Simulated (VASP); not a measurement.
# SiN (Immm) in VASP: further runs

Runs on SiN. Level: PBE. Tasks: relaxation of cell and atoms, single point.

Everything below comes from runs of VASP 6.6.1. Logs are shortened: lines on timing, memory, paths and dates and some standing lists are left out, and cuts for length are marked.

### Step 1. The cell of the first run

The structure is orthorhombic, space group Immm (No. 71). Conventional cell: a = 3.081 Å, b = 3.847 Å, c = 7.428 Å, α = 90.00°, β = 90.00°, γ = 90.00°. Within 2.4 Å of Si (site symmetry mm2) lie 4 N at 1.81 to 1.96 Å and 1 Si at 2.38 Å. Within 2.4 Å of N (site symmetry mm2) lie 4 Si at 1.81 to 1.96 Å.

### Step 2. Relaxation of cell and atoms, PBE

The input, INCAR:

```
  PREC = Accurate
  ENCUT = 600
  EDIFF = 1E-6
  ISMEAR = 0
  SIGMA = 0.02
  LREAL = False
  LASPH = True
  NELM = 80
  ALGO = Normal
  ISIF = 3
  LWAVE = False
  LCHARG = False
  GGA = PE
  IBRION = 2
  NSW = 100
  EDIFFG = -0.01
```

The input, KPOINTS:

```
regular mesh
0
Gamma
  12 12 12
```

The input, POSCAR:

```
SiN
1.0
   -1.5405439466      1.9235602096      3.7138631842
    1.5405439466     -1.9235602096      3.7138631842
    1.5405439466      1.9235602096     -3.7138631842
Si N
2 2
Direct
    0.8395655000      0.8395655000      0.0000000000
    0.1604345000      0.1604345000      0.0000000000
    0.7120091216      0.2120091216      0.5000000000
    0.2879908784      0.7879908784      0.5000000000
```

Potentials or basis: VASP PAW PBE potentials, release 64 (Si, N).

Command:

```console
> cat potpaw_PBE.64/Si/POTCAR potpaw_PBE.64/N/POTCAR > POTCAR
> mpirun -np 1 vasp_std > vasp.out
```

OUTCAR:

```text
PREC = Accurate
   ENCUT = 600
   EDIFF = 1E-6
   ISMEAR = 0
   LREAL = False
   LASPH = True
   NELM = 80
   ISIF = 3
   GGA = PE
   IBRION = 2
   NSW = 100
   EDIFFG = -0.01

 ion  position               nearest neighbor table
   1  0.840  0.840  0.000-   3 1.81   3 1.81   4 1.96   4 1.96   2 2.38   2 2.80   2 2.80   2 2.80
                             2 2.80
   2  0.160  0.160  0.000-   4 1.81   4 1.81   3 1.96   3 1.96   1 2.38   1 2.80   1 2.80   1 2.80
                             1 2.80
   3  0.712  0.212  0.500-   1 1.81   1 1.81   2 1.96   2 1.96
   4  0.288  0.788  0.500-   2 1.81   2 1.81   1 1.96   1 1.96

  LATTYP: Found a body centered orthorhombic cell.
 ALAT       =     3.0810878932
 B/A-ratio  =     1.2486240421
 C/A-ratio  =     2.4107479650

  Lattice vectors:

 A1 = (  -1.5405439466,   1.9235602096,   3.7138631842)
 A2 = (   1.5405439466,  -1.9235602096,   3.7138631842)
 A3 = (   1.5405439466,   1.9235602096,  -3.7138631842)

Analysis of symmetry for initial positions (statically):
=====================================================================
 Subroutine PRICEL returns:
 Original cell was already a primitive cell.

 Routine SETGRP: Setting up the symmetry group for a
 body centered orthorhombic supercell.

 Subroutine GETGRP returns: Found  8 space group operations
 (whereof  8 operations were pure point group operations)
 out of a pool of  8 trial point group operations.

The static configuration has the point symmetry D_2h.

Analysis of symmetry for dynamics (positions and initial velocities):
=====================================================================
 Subroutine PRICEL returns:
 Original cell was already a primitive cell.

 Routine SETGRP: Setting up the symmetry group for a
 body centered orthorhombic supercell.

 Subroutine GETGRP returns: Found  8 space group operations
 (whereof  8 operations were pure point group operations)
 out of a pool of  8 trial point group operations.

The dynamic configuration has the point symmetry D_2h.

 Subroutine INISYM returns: Found  8 space group operations
 (whereof  8 operations are pure point group operations),
 and found     1 'primitive' translations

----------------------------------------------------------------------------------------

                                     Primitive cell

  volume of cell :      44.0216

  direct lattice vectors                    reciprocal lattice vectors
    -1.540543947  1.923560210  3.713863184     0.000000000  0.259934676  0.134630700
     1.540543947 -1.923560210  3.713863184     0.324560686  0.000000000  0.134630700
     1.540543947  1.923560210 -3.713863184     0.324560686  0.259934676  0.000000000

  length of vectors
     4.457144745  4.457144745  4.457144745     0.292731039  0.351375959  0.415819281

  position of ions in fractional coordinates (direct lattice)
     0.839565500  0.839565500  0.000000000
     0.160434500  0.160434500  0.000000000
     0.712009122  0.212009122  0.500000000
     0.287990878  0.787990878  0.500000000

  ion indices of the primitive-cell ions
   primitive index   ion index
                 1           1
                 2           2
                 3           3
                 4           4

----------------------------------------------------------------------------------------

 KPOINTS: regular mesh

Automatic generation of k-mesh.
 Grid dimensions read from file:
 generate k-points for:   12   12   12

 Generating k-lattice:

  Cartesian coordinates                     Fractional coordinates (reciprocal lattice)
     0.000000000  0.021661223  0.011219225     0.083333333 -0.000000000  0.000000000
     0.027046724  0.000000000  0.011219225    -0.000000000  0.083333333  0.000000000
     0.027046724  0.021661223  0.000000000     0.000000000  0.000000000  0.083333333

  Length of vectors
     0.024394253  0.029281330  0.034651607

  Shift w.r.t. Gamma in fractional coordinates (k-lattice)
     0.000000000  0.000000000  0.000000000

 Subroutine IBZKPT returns following result:
 ===========================================

 Found    280 irreducible k-points:

 Following reciprocal coordinates:
            Coordinates               Weight
  0.000000  0.000000  0.000000      1.000000
  0.083333  0.000000  0.000000      4.000000
  0.166667 -0.000000  0.000000      4.000000
  0.250000  0.000000 -0.000000      4.000000
  0.333333 -0.000000  0.000000      4.000000
  0.416667 -0.000000  0.000000      4.000000
[... 16 lines left out ...]
  0.250000  0.166667  0.000000      8.000000
  0.333333  0.166667 -0.000000      8.000000
 [... further k-points ...]
   k-points           NKPTS =    280   k-points in BZ     NKDIM =    280   number of bands    NBANDS=     13
   number of dos      NEDOS =    301   number of ions     NIONS =      4
   total plane-waves  NPLWV =  46656
   dimension x,y,z NGX =    36 NGY =   36 NGZ =   36
   dimension x,y,z NGXF=    72 NGYF=   72 NGZF=   72
   ions per type =               2   2
   NGX,Y,Z   is equivalent  to a cutoff of  13.43, 13.43, 13.43 a.u.
   NGXF,Y,Z  is equivalent  to a cutoff of  26.86, 26.86, 26.86 a.u.
 SYSTEM =  unknown system
   PREC   = accura    normal or accurate (medium, high low for compatibility)
   ISTART =      0    job   : 0-new  1-cont  2-samecut
   ICHARG =      2    charge: 1-file 2-atom 10-const
   ISPIN  =      1    spin polarized calculation?
   LNONCOLLINEAR =      F non collinear calculations
   LSORBIT =      F    spin-orbit coupling
   LASPH  =      T    aspherical Exc in radial PAW
   ENCUT  =  600.0 eV  44.10 Ry    6.64 a.u.   8.90  8.90  8.90*2*pi/ulx,y,z
   NELM   =     80;   NELMIN=  2; NELMDL= -5     # of ELM steps
   EDIFF  = 0.1E-05   stopping-criterion for ELM
   LREAL  =      F    real-space projection
   EDIFFG = -.1E-01   stopping-criterion for IOM
   NSW    =    100    number of steps for IOM
   IBRION =      2    ionic relax: 0-MD 1-quasi-New 2-CG
   NFREE  =      1    steps in history (QN), initial steepest desc. (CG)
   ISIF   =      3    stress and relaxation
   ISYM   =      2    0-nonsym 1-usesym 2-fastsym
   POTIM  = 0.5000    time-step for ionic-motion
   TEBEG  =    0.0;   TEEND  =   0.0 temperature during run
   PSTRESS=    0.0 pullay stress
   NELECT =      18.0000    total number of electrons
   NUPDOWN=      -1.0000    fix difference up-down
   EMIN   =  10.00;   EMAX   =-10.00  energy-range for DOS
   EFERMI =   0.00;   METHOD = LEGACY
   ISMEAR =     0;   SIGMA  =   0.02  broadening in eV -4-tet -1-fermi 0-gaus
   EFERMI_NEDOS =   21; number of points for ismear=-14 and -15
   IALGO  =     38    algorithm
   IMIX   =      4    mixing-type and parameters
     AMIX     =   0.40;   BMIX     =  1.00
     AMIX_MAG =   1.60;   BMIX_MAG =  1.00
  volume/ion in A,a.u.               =      11.01        74.27
  Fermi-wavevector in a.u.,A,eV,Ry     =   1.215095  2.296198 20.088418  1.476457
  Thomas-Fermi vector in A             =   2.350494
   LORBIT       =      0    0 simple, 1 ext, 2 COOP (PROOUT), +10 PAW based schemes
   GGA     = PE    functional components
   LHFCALC =     F    Hartree Fock is set to
   AEXX    =    0.0000 exact exchange contribution
   IVDW    =     0    specifies the selected vdW correction
   LEPSILON=     F    determine dielectric tensor
   LRPA    =     F    only Hartree local field effects (RPA)
 conjugate gradient relaxation of ions
 non-spin polarized calculation
 Gauss-broadening in eV      SIGMA  =   0.02
  energy-cutoff  :      600.00
  volume of cell :       44.02
 maximum number of plane-waves:      1498
   NGX = 17   NGY = 17   NGZ = 17

--------------------------------------- Ionic step        1  -------------------------------------------

 number of electron      18.0000001 magnetization

 Free energy of the ion-electron system (eV)
  ---------------------------------------------------
  ext. energy  EPLUGINS =         0.00000000
  ---------------------------------------------------
  free energy    TOTEN  =       -29.78835092 eV

  energy without entropy =      -29.78835092  energy(sigma->0) =      -29.78835092

------------------------ aborting loop because EDIFF is reached ----------------------------------------

  FORCE on cell =-STRESS in cart. coord.  units (eV):
  Direction    XX          YY          ZZ          XY          YZ          ZX
  --------------------------------------------------------------------------------------
  -------------------------------------------------------------------------------------
  Total       -0.0533855     -0.0297121     -0.0775576      0.0000000      0.0000000      0.0000000
  in kB       -1.9429806     -1.0813778     -2.8227296      0.0000000      0.0000000      0.0000000
  external PRESSURE =      -1.9490293 kB  Pullay stress =       0.0000000 kB
[... 61 lines left out ...]
  energy  without entropy=      -29.7883693174  energy(sigma->0) =      -29.78836932

--------------------------------------- Ionic step        3  -------------------------------------------

 number of electron      18.0000001 magnetization

 Free energy of the ion-electron system (eV)
  ---------------------------------------------------
  ext. energy  EPLUGINS =         0.00000000
  ---------------------------------------------------
  free energy    TOTEN  =       -29.78838993 eV

  energy without entropy =      -29.78838993  energy(sigma->0) =      -29.78838993

 E-fermi :   7.9626     XC(G=0): -10.8128

 val. band max:        7.8320989553   @ k =  -0.4167   0.4167   0.4167
 cond. band min:       9.6081795083   @ k =  -0.2500  -0.2500   0.2500
 fundamental gap:      1.7760805530
 Fermi energy:         7.9625605625

 k-point     1 :       0.0000    0.0000    0.0000
  band No.  band energies     occupation
      1     -11.1167      2.00000
      2      -5.6997      2.00000
      3      -0.5898      2.00000
      4       1.6212      2.00000
      5       1.7183      2.00000
      6       2.5896      2.00000
      7       4.8524      2.00000
      8       5.5430      2.00000
      9       5.6452      2.00000
     10       9.8774      0.00000
     11      12.1559      0.00000
     12      13.1015      0.00000
     13      14.7211      0.00000
[... 353 lines left out ...]
 k-point    24 :       0.3333    0.1667   -0.0000
  band No.  band energies     occupation
      1      -9.8102      2.00000
      2      -7.6255      2.00000
      3      -0.9803      2.00000
      4       0.9504      2.00000
      5       1.7703      2.00000
      6       3.5355      2.00000
      7       3.6836      2.00000
      8       5.8461      2.00000
      9       6.7067      2.00000
     10      12.2288      0.00000
     11      12.9819      0.00000
     12      13.3014      0.00000
     13      14.0197      0.00000

 [... further k-points ...]

------------------------ aborting loop because EDIFF is reached ----------------------------------------

  FORCE on cell =-STRESS in cart. coord.  units (eV):
  Direction    XX          YY          ZZ          XY          YZ          ZX
  --------------------------------------------------------------------------------------
  -------------------------------------------------------------------------------------
  Total        0.0210136      0.0171504     -0.0102036     -0.0000000      0.0000000      0.0000000
  in kB        0.7656535      0.6248937     -0.3717779     -0.0000000      0.0000000      0.0000000
  external PRESSURE =       0.3395898 kB  Pullay stress =       0.0000000 kB
[... 19 lines left out ...]
  FREE ENERGIE OF THE ION-ELECTRON SYSTEM (eV)
  ---------------------------------------------------
  free  energy   TOTEN  =       -29.7883899260 eV

  energy  without entropy=      -29.7883899260  energy(sigma->0) =      -29.78838993

 reached required accuracy - stopping structural energy minimisation
```

Wall time 2.8 min (1 thread of Intel Xeon 6975P-C (Granite Rapids), shared host); peak memory 0.33 GiB.

Results:

```
Free energy                           : -29.7884 eV
Relaxed volume                        : 10.99 Å³/atom
Relaxed cell                          : a = 4.455 Å, b = 4.455 Å, c = 4.455 Å, α = 139.56°, β = 128.85°, γ = 67.15°
Space group after relaxing (to 0.1 Å) : Immm (No. 71)
Energy gained by relaxing             : 0.0 meV/atom
Ionic steps                           : 3
Pressure after relaxing               : 0.0 GPa
Largest force after relaxing          : 0.005 eV/Å
Band gap on the k mesh                : 1.78 eV (least direct gap 2.47 eV)
```

Forces on the atoms (eV/Å):
```
Si   0.000  0.000  0.003
Si   0.000  0.000 -0.003
N    0.000  0.000 -0.005
N    0.000  0.000  0.005
```

Stress tensor (GPa, compression positive):
```
 0.08  0.00  0.00
 0.00  0.06  0.00
 0.00  0.00 -0.04
```

Final structure:
```
Si N
1.0
    -1.53997    1.92316    3.71185
     1.53997   -1.92316    3.71185
     1.53997    1.92316   -3.71185
Si N
2 2
Direct
  0.83961 0.83961 0.00000
  0.16039 0.16039 0.00000
  0.71203 0.21203 0.50000
  0.28797 0.78797 0.50000
```

A k mesh can miss the band edges.

[end of part 1 of 2]
